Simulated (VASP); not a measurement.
A run of VASP 6.6.1 is set up as follows.

INCAR

```
SYSTEM = AlNi3
PREC = Accurate ; ENCUT = 520
EDIFF = 1E-6 ; ISMEAR = 0
SIGMA = 0.1 ; LREAL = .FALSE.
LASPH = .TRUE. ; NELM = 150
ALGO = Normal ; ISIF = 2
LWAVE = .FALSE. ; LCHARG = .FALSE.
ISPIN = 2 ; MAGMOM = 0 0.28 0.28 0.28
LORBIT = 11 ; LMAXMIX = 4
GGA = PS ; NBANDS = 28
```

Contents of KPOINTS:

```
regular mesh
0
G
  14 14 14
  0 0 0
```

POSCAR

```
AlNi3
1.0
    3.4487104629      0.0000000000      0.0000000000
    0.0000000000      3.4487104629      0.0000000000
    0.0000000000      0.0000000000      3.6050446675
Al Ni
1 3
Direct
    0.0000000000      0.0000000000      0.0000000000
    0.0000000000      0.5000000000      0.5000000000
    0.5000000000      0.0000000000      0.5000000000
    0.5000000000      0.5000000000      0.0000000000
```

Potentials or basis: VASP PAW PBE potentials, release 64 (Al, Ni).

Run with:

```bash
$ cat potpaw_PBE.64/Al/POTCAR potpaw_PBE.64/Ni/POTCAR > POTCAR
$ mpirun -np 1 vasp_std > vasp.out
```

**Question.** Estimate the net moment.

**Answer.** 0.60 μB per cell.

**Question.** Estimate the site moments.

**Answer.** Al -0.01; Ni +0.21, +0.20 (each value once) μB.

**Question.** Estimate the pressure.

**Answer.** 3.6 GPa.

Stress tensor (GPa, compression positive):
```
5.29 0.00 0.00
0.00 5.29 0.00
0.00 0.00 0.18
```

Caveat: the cell differs from its parent crystal (biaxial strain in the a-b plane: -2.0 %, then relaxed in part); the stress differs along the axes, from 0 to 5 GPa; the PAW data sets were made with another functional, which shifts forces and pressure a little.

Timing: the PBEsol single point behind this (4 atoms in its input) took 17 min (wall time) on one MPI rank of virtual AMD Turin. The host was shared with other jobs.
